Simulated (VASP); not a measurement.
# W in VASP: a series of runs

Runs on W. Level: LDA. Tasks: electric field gradients.

Program: VASP 6.6.1. These are calculated values, not measurements. Logs are shortened: lines on timing, memory, paths and dates and some standing lists are left out, and cuts for length are marked.

## (1) The cell of the first run

It takes space group R-3m (No. 166, trigonal). The conventional cell has a = 2.900 Å, b = 2.900 Å, c = 6.891 Å, α = 90.00°, β = 90.00°, γ = 120.00°. W (site symmetry -3m) has 12 W at 2.84 to 2.90 Å within 3.7 Å.

## (2) Electric field gradients, LDA (equal xy, yz and zx shear strains of -2 %)

Contents of INCAR:

```
PREC = Accurate ; ENCUT = 400
EDIFF = 1E-8 ; ISMEAR = -1
SIGMA = 0.05 ; LREAL = False
LASPH = True ; NELM = 120
ALGO = Normal ; ISIF = 2
LWAVE = False ; LCHARG = False
LEFG = True ; NBANDS = 13
GGA_COMPAT = False
```

Contents of KPOINTS:

```
Automatic mesh
0
Gamma
  14 14 14
```

Contents of POSCAR:

```
W
1.0
   -0.0406000000      2.0097000000      2.0097000000
    2.0097000000     -0.0406000000      2.0097000000
    2.0097000000      2.0097000000     -0.0406000000
W
1
Direct
    0.0000000000      0.0000000000      0.0000000000
```

Potentials or basis: VASP PAW LDA potentials, release 64 (W_sv).

Command:

```sh
$ cat potpaw_LDA.64/W_sv/POTCAR > POTCAR
$ mpirun -np 1 vasp_std > vasp.out
```

OUTCAR:

```text
PREC = Accurate
   ENCUT = 400
   EDIFF = 1E-8
   ISMEAR = -1
   LREAL = False
   LASPH = True
   NELM = 120
   ISIF = 2

 ion  position               nearest neighbor table
   1  0.000  0.000  0.000-

  LATTYP: Found a trigonal (rhomboedric) cell.
 ALAT       =     2.8424349667
 COS(alpha) =     0.4797000918

  Lattice vectors:

 A1 = (  -0.0406000000,   2.0097000000,   2.0097000000)
 A2 = (   2.0097000000,  -0.0406000000,   2.0097000000)
 A3 = (   2.0097000000,   2.0097000000,  -0.0406000000)

Analysis of symmetry for initial positions (statically):
=====================================================================
 Subroutine PRICEL returns:
 Original cell was already a primitive cell.

 Routine SETGRP: Setting up the symmetry group for a
 trigonal (rhombohedral) supercell.

 Subroutine GETGRP returns: Found 12 space group operations
 (whereof 12 operations were pure point group operations)
 out of a pool of 12 trial point group operations.

The static configuration has the point symmetry D_3d.

Analysis of symmetry for dynamics (positions and initial velocities):
=====================================================================
 Subroutine PRICEL returns:
 Original cell was already a primitive cell.

 Routine SETGRP: Setting up the symmetry group for a
 trigonal (rhombohedral) supercell.

 Subroutine GETGRP returns: Found 12 space group operations
 (whereof 12 operations were pure point group operations)
 out of a pool of 12 trial point group operations.

The dynamic configuration has the point symmetry D_3d.

 Subroutine INISYM returns: Found 12 space group operations
 (whereof 12 operations are pure point group operations),
 and found     1 'primitive' translations

----------------------------------------------------------------------------------------

                                     Primitive cell

  volume of cell :      16.7258

  direct lattice vectors                    reciprocal lattice vectors
    -0.040600000  2.009700000  2.009700000    -0.241378315  0.246355187  0.246355187
     2.009700000 -0.040600000  2.009700000     0.246355187 -0.241378315  0.246355187
     2.009700000  2.009700000 -0.040600000     0.246355187  0.246355187 -0.241378315

  length of vectors
     2.842434967  2.842434967  2.842434967     0.423845783  0.423845783  0.423845783

  position of ions in fractional coordinates (direct lattice)
     0.000000000  0.000000000  0.000000000

  ion indices of the primitive-cell ions
   primitive index   ion index
                 1           1

----------------------------------------------------------------------------------------

 KPOINTS: Automatic mesh

Automatic generation of k-mesh.
 Grid dimensions read from file:
 generate k-points for:   14   14   14

 Generating k-lattice:

  Cartesian coordinates                     Fractional coordinates (reciprocal lattice)
    -0.017241308  0.017596799  0.017596799     0.071428571  0.000000000 -0.000000000
     0.017596799 -0.017241308  0.017596799     0.000000000  0.071428571 -0.000000000
     0.017596799  0.017596799 -0.017241308     0.000000000  0.000000000  0.071428571

  Length of vectors
     0.030274699  0.030274699  0.030274699

  Shift w.r.t. Gamma in fractional coordinates (k-lattice)
     0.000000000  0.000000000  0.000000000

 Subroutine IBZKPT returns following result:
 ===========================================

 Found    288 irreducible k-points:

 Following reciprocal coordinates:
            Coordinates               Weight
  0.000000  0.000000  0.000000      1.000000
  0.071429  0.000000  0.000000      6.000000
  0.142857  0.000000  0.000000      6.000000
  0.214286  0.000000  0.000000      6.000000
  0.285714  0.000000 -0.000000      6.000000
  0.357143 -0.000000 -0.000000      6.000000
[... 16 lines left out ...]
  0.214286  0.142857  0.000000     12.000000
  0.285714  0.142857 -0.000000     12.000000
 [... further k-points ...]
   k-points           NKPTS =    288   k-points in BZ     NKDIM =    288   number of bands    NBANDS=     13
   number of dos      NEDOS =    301   number of ions     NIONS =      1
   total plane-waves  NPLWV =   8000
   dimension x,y,z NGX =    20 NGY =   20 NGZ =   20
   dimension x,y,z NGXF=    40 NGYF=   40 NGZF=   40
   ions per type =               1
   NGX,Y,Z   is equivalent  to a cutoff of  11.70, 11.70, 11.70 a.u.
   NGXF,Y,Z  is equivalent  to a cutoff of  23.39, 23.39, 23.39 a.u.
 SYSTEM =  unknown system
   PREC   = accura    normal or accurate (medium, high low for compatibility)
   ISTART =      0    job   : 0-new  1-cont  2-samecut
   ICHARG =      2    charge: 1-file 2-atom 10-const
   ISPIN  =      1    spin polarized calculation?
   LNONCOLLINEAR =      F non collinear calculations
   LSORBIT =      F    spin-orbit coupling
   LASPH  =      T    aspherical Exc in radial PAW
   ENCUT  =  400.0 eV  29.40 Ry    5.42 a.u.   4.64  4.64  4.64*2*pi/ulx,y,z
   NELM   =    120;   NELMIN=  2; NELMDL= -5     # of ELM steps
   EDIFF  = 0.1E-07   stopping-criterion for ELM
   LREAL  =      F    real-space projection
   EDIFFG = 0.1E-06   stopping-criterion for IOM
   NSW    =      0    number of steps for IOM
   IBRION =     -1    ionic relax: 0-MD 1-quasi-New 2-CG
   NFREE  =      0    steps in history (QN), initial steepest desc. (CG)
   ISIF   =      2    stress and relaxation
   ISYM   =      2    0-nonsym 1-usesym 2-fastsym
   POTIM  = 0.5000    time-step for ionic-motion
   TEBEG  =    0.0;   TEEND  =   0.0 temperature during run
   PSTRESS=    0.0 pullay stress
   NELECT =      14.0000    total number of electrons
   NUPDOWN=      -1.0000    fix difference up-down
   EMIN   =  10.00;   EMAX   =-10.00  energy-range for DOS
   EFERMI =   0.00;   METHOD = LEGACY
   ISMEAR =    -1;   SIGMA  =   0.05  broadening in eV -4-tet -1-fermi 0-gaus
   EFERMI_NEDOS =   21; number of points for ismear=-14 and -15
   IALGO  =     38    algorithm
   IMIX   =      4    mixing-type and parameters
     AMIX     =   0.40;   BMIX     =  1.00
     AMIX_MAG =   1.60;   BMIX_MAG =  1.00
  volume/ion in A,a.u.               =      16.73       112.87
  Fermi-wavevector in a.u.,A,eV,Ry     =   1.542843  2.915551 32.386845  2.380366
  Thomas-Fermi vector in A             =   2.648591
   LORBIT       =      0    0 simple, 1 ext, 2 COOP (PROOUT), +10 PAW based schemes
   GGA     = CA    functional components
   LHFCALC =     F    Hartree Fock is set to
   AEXX    =    0.0000 exact exchange contribution
   IVDW    =     0    specifies the selected vdW correction
   LEPSILON=     F    determine dielectric tensor
   LRPA    =     F    only Hartree local field effects (RPA)
 non-spin polarized calculation
  energy-cutoff  :      400.00
  volume of cell :       16.73
 maximum number of plane-waves:       319
   NGX =  9   NGY =  9   NGZ =  9

 number of electron      14.0000002 magnetization

 Free energy of the ion-electron system (eV)
  ---------------------------------------------------
  ext. energy  EPLUGINS =         0.00000000
  ---------------------------------------------------
  free energy    TOTEN  =       -13.57583821 eV

  energy without entropy =      -13.56721478  energy(sigma->0) =      -13.57152649

 E-fermi :  10.1026     XC(G=0): -13.5206

 val. band max:       10.1019194148   @ k =   0.3571   0.0714  -0.0000
 cond. band min:      10.1035878583   @ k =   0.2857   0.2143   0.2143
 fundamental gap:      0.0016684435
 Fermi energy:        10.1025576488

 k-point     1 :       0.0000    0.0000    0.0000
  band No.  band energies     occupation
      1     -63.1795      2.00000
      2     -27.1001      2.00000
      3     -27.1001      2.00000
      4     -27.0312      2.00000
      5       1.2896      2.00000
      6       9.3400      2.00000
      7       9.3400      2.00000
      8       9.8818      1.97611
      9      12.5455      0.00000
     10      12.5455      0.00000
     11      22.9421      0.00000
     12      27.7538      0.00000
     13      27.7538      0.00000
[... 353 lines left out ...]
 k-point    24 :       0.2857    0.1429   -0.0000
  band No.  band energies     occupation
      1     -63.1203      2.00000
      2     -27.6439      2.00000
      3     -27.2320      2.00000
      4     -27.1970      2.00000
      5       3.9567      2.00000
      6       7.8402      2.00000
      7       9.6287      1.99985
      8      10.8227      0.00000
      9      11.9393      0.00000
     10      13.6013      0.00000
     11      24.5913      0.00000
     12      27.4416      0.00000
     13      29.7046      0.00000

 [... further k-points ...]

------------------------ aborting loop because EDIFF is reached ----------------------------------------

  FORCE on cell =-STRESS in cart. coord.  units (eV):
  Direction    XX          YY          ZZ          XY          YZ          ZX
  --------------------------------------------------------------------------------------
  -------------------------------------------------------------------------------------
  Total       -1.6769043     -1.6769043     -1.6769043     -0.2752959     -0.2752959     -0.2752959
  in kB     -160.6319502   -160.6319502   -160.6319502    -26.3708019    -26.3708019    -26.3708019
  external PRESSURE =    -160.6319502 kB  Pullay stress =       0.0000000 kB

 VOLUME and BASIS-vectors are now :
 -----------------------------------------------------------------------------
  energy-cutoff  :      400.00
  volume of cell :       16.73
      direct lattice vectors                 reciprocal lattice vectors
    -0.040600000  2.009700000  2.009700000    -0.241378315  0.246355187  0.246355187
     2.009700000 -0.040600000  2.009700000     0.246355187 -0.241378315  0.246355187
     2.009700000  2.009700000 -0.040600000     0.246355187  0.246355187 -0.241378315

 POSITION                                       TOTAL-FORCE (eV/Angst)
 -----------------------------------------------------------------------------------
      0.00000      0.00000      0.00000        -0.000000      0.000000      0.000000
 -----------------------------------------------------------------------------------
    total drift:                                0.000000     -0.000000     -0.000000

  FREE ENERGIE OF THE ION-ELECTRON SYSTEM (eV)
  ---------------------------------------------------
  free  energy   TOTEN  =       -13.5758382113 eV

  energy  without entropy=      -13.5672147774  energy(sigma->0) =      -13.57152649

 Electric field gradients (V/A^2)
---------------------------------------------------------------------
 ion       V_xx      V_yy      V_zz      V_xy      V_xz      V_yz
---------------------------------------------------------------------
   1       0.000     0.000    -0.000    -9.048    -9.048    -9.048
---------------------------------------------------------------------

 Electric field gradients after diagonalization (V/A^2)
 (convention: |V_zz| > |V_xx| > |V_yy|)
----------------------------------------------------------------------
 ion       V_xx      V_yy      V_zz     asymmetry (V_yy - V_xx)/ V_zz
----------------------------------------------------------------------
   1       9.048     9.048   -18.095       0.000
----------------------------------------------------------------------

           NMR quadrupolar parameters

 Cq : quadrupolar parameter    Cq=e*Q*V_zz/h
 eta: asymmetry parameters     (V_yy - V_xx)/ V_zz
 Q  : nuclear electric quadrupole moment in mb (millibarn)
----------------------------------------------------------------------
 ion       Cq(MHz)       eta       Q (mb)
----------------------------------------------------------------------
   1      -0.044       0.000       1.000
----------------------------------------------------------------------
```

Run time: 22 s. Hardware: 1 thread of Intel Xeon 8481C, shared host; peak memory 0.15 GiB.

What came out:

- Free energy: -13.5758 eV
- Pressure: -16.1 GPa
- Band gap on the k mesh: zero (bands 7 and 8 overlap by 3.68 eV)
- Largest electric field gradient by atom: W -18.1 V/Å²

Stress tensor (GPa, compression positive):
```
-16.06  -2.64  -2.64
 -2.64 -16.06  -2.64
 -2.64  -2.64 -16.06
```

Levels at points of the mesh, in eV from the Fermi level:
```tsv
k point	band 5	band 6	band 7	band 8	band 9	band 10
(0.00, 0.00, 0.00)	-8.81	-0.76	-0.76	-0.22	2.44	2.44
(0.50, 0.00, 0.00)	-5.50	-1.03	-0.49	0.63	4.61	4.99
(0.50, 0.50, 0.00)	-5.36	-4.41	3.08	4.76	5.56	5.64
(0.50, 0.50, 0.50)	-5.43	-0.92	-0.92	1.03	4.99	4.99
```

Electric field gradients, principal values (V/Å²):
```tsv
atom	least	middle	greatest (by size)
1 W	9.048	9.048	-18.095
```

Caveat: the cell differs from its parent crystal (equal xy, yz and zx shear strains of -2 %); the cell stands under tension; without QUAD_EFG the Cq values of the log hold for a quadrupole moment of 1 mb, not for the nuclei; spin-orbit coupling is left out, which moves the levels of the heavy elements.

## (3) Electric field gradients, LDA (zz strain of -3 %)

Contents of INCAR:

```
SYSTEM = W
PREC = Accurate
ENCUT = 400
EDIFF = 1E-8
ISMEAR = -1
SIGMA = 0.05
LREAL = .False.
LASPH = .True.
NELM = 120
ALGO = Normal
ISIF = 2
LWAVE = .False.
LCHARG = .False.
LEFG = .True.
NBANDS = 13
GGA_COMPAT = .False.
```

Contents of KPOINTS:

```
Automatic mesh
0
Gamma
  14 14 14
  0 0 0
```

Contents of POSCAR:

```
W
1.0
    0.0000000000      2.0300000000      1.9691000000
    2.0300000000      0.0000000000      1.9691000000
    2.0300000000      2.0300000000      0.0000000000
W
1
Direct
    0.0000000000      0.0000000000      0.0000000000
```

Potentials or basis: VASP PAW LDA potentials, release 64 (W_sv).

Command:

```sh
$ cat potpaw_LDA.64/W_sv/POTCAR > POTCAR
$ mpirun -np 1 vasp_std > vasp.out
```

OUTCAR:

```text
SYSTEM = W
   PREC = Accurate
   ENCUT = 400
   EDIFF = 1E-8
   ISMEAR = -1
   LREAL = .False.
   LASPH = .True.
   NELM = 120
   ISIF = 2

 ion  position               nearest neighbor table
   1  0.000  0.000  0.000-

  LATTYP: Found a body centered tetragonal cell.
 ALAT       =     2.8708535316
 C/A-ratio  =     1.3717871555

  Lattice vectors:

 A1 = (   0.0000000000,  -2.0300000000,  -1.9691000000)
 A2 = (   0.0000000000,   2.0300000000,  -1.9691000000)
 A3 = (   2.0300000000,   0.0000000000,   1.9691000000)

Analysis of symmetry for initial positions (statically):
=====================================================================
 Subroutine PRICEL returns:
 Original cell was already a primitive cell.

 Routine SETGRP: Setting up the symmetry group for a
 body centered tetragonal supercell.

 Subroutine GETGRP returns: Found 16 space group operations
 (whereof 16 operations were pure point group operations)
 out of a pool of 16 trial point group operations.

The static configuration has the point symmetry D_4h.

Analysis of symmetry for dynamics (positions and initial velocities):
=====================================================================
 Subroutine PRICEL returns:
 Original cell was already a primitive cell.

 Routine SETGRP: Setting up the symmetry group for a
 body centered tetragonal supercell.

 Subroutine GETGRP returns: Found 16 space group operations
 (whereof 16 operations were pure point group operations)
 out of a pool of 16 trial point group operations.

The dynamic configuration has the point symmetry D_4h.

[... 160 lines left out ...]
      9      12.7467      0.00000
     10      13.3277      0.00000
     11      23.4139      0.00000
     12      28.2708      0.00000
     13      28.2708      0.00000
[... 354 lines left out ...]
  band No.  band energies     occupation
      1     -62.6299      2.00000
      2     -27.1873      2.00000
      3     -26.7548      2.00000
      4     -26.7132      2.00000
      5       4.3709      2.00000
      6       8.2202      2.00000
      7      10.3053      1.97163
      8      10.8949      0.00105
      9      12.4788      0.00000
     10      14.0234      0.00000
     11      25.1638      0.00000
     12      28.4151      0.00000
     13      30.4448      0.00000

 [... further k-points ...]

------------------------ aborting loop because EDIFF is reached ----------------------------------------

  FORCE on cell =-STRESS in cart. coord.  units (eV):
  Direction    XX          YY          ZZ          XY          YZ          ZX
  --------------------------------------------------------------------------------------
  -------------------------------------------------------------------------------------
  Total       -0.5307203     -0.5307203     -1.5099161      0.0000000      0.0000000     -0.0000000
  in kB      -52.3945883    -52.3945883   -149.0642721      0.0000000      0.0000000     -0.0000000
  external PRESSURE =     -84.6178162 kB  Pullay stress =       0.0000000 kB

 VOLUME and BASIS-vectors are now :
 -----------------------------------------------------------------------------
  energy-cutoff  :      400.00
  volume of cell :       16.23
      direct lattice vectors                 reciprocal lattice vectors
     0.000000000  2.030000000  1.969100000    -0.246305419  0.246305419  0.253923112
     2.030000000  0.000000000  1.969100000     0.246305419 -0.246305419  0.253923112
     2.030000000  2.030000000  0.000000000     0.246305419  0.246305419 -0.253923112

 POSITION                                       TOTAL-FORCE (eV/Angst)
 -----------------------------------------------------------------------------------
      0.00000      0.00000      0.00000         0.000000      0.000000      0.000000
 -----------------------------------------------------------------------------------
    total drift:                                0.000000      0.000000      0.000000

  FREE ENERGIE OF THE ION-ELECTRON SYSTEM (eV)
  ---------------------------------------------------
  free  energy   TOTEN  =       -13.6152135917 eV

  energy  without entropy=      -13.6058764422  energy(sigma->0) =      -13.61054502

 Electric field gradients (V/A^2)
---------------------------------------------------------------------
 ion       V_xx      V_yy      V_zz      V_xy      V_xz      V_yz
---------------------------------------------------------------------
   1     -12.939   -12.939    25.878    -0.001     0.001     0.001
---------------------------------------------------------------------

 Electric field gradients after diagonalization (V/A^2)
 (convention: |V_zz| > |V_xx| > |V_yy|)
----------------------------------------------------------------------
 ion       V_xx      V_yy      V_zz     asymmetry (V_yy - V_xx)/ V_zz
----------------------------------------------------------------------
   1     -12.940   -12.938    25.878       0.000
----------------------------------------------------------------------

           NMR quadrupolar parameters

 Cq : quadrupolar parameter    Cq=e*Q*V_zz/h
 eta: asymmetry parameters     (V_yy - V_xx)/ V_zz
 Q  : nuclear electric quadrupole moment in mb (millibarn)
----------------------------------------------------------------------
 ion       Cq(MHz)       eta       Q (mb)
----------------------------------------------------------------------
   1       0.063       0.000       1.000
----------------------------------------------------------------------
```

It took 31 s on 1 thread of Intel Xeon (Emerald Rapids), shared host; peak memory 0.14 GiB.

What came out:

| Property | Result |
| --- | --- |
| Free energy | -13.6152 eV |
| Pressure | -8.5 GPa |
| Band gap on the k mesh | zero (bands 7 and 8 overlap by 4.21 eV) |
| Largest electric field gradient by atom | W +25.9 V/Å² |

Electric field gradients, principal values (V/Å²):
```csv
atom,least,middle,greatest (by size)
1 W,-12.938,-12.940,25.878
```

Caveat: the cell differs from its parent crystal (zz strain of -3 %); the stress differs along the axes, from -15 to -5 GPa; without QUAD_EFG the Cq values of the log hold for a quadrupole moment of 1 mb, not for the nuclei; spin-orbit coupling is left out, which moves the levels of the heavy elements.

(Continued in part 2 of 2.)

The gap in the log of VASP goes by the Fermi energy; the results here count the filled bands.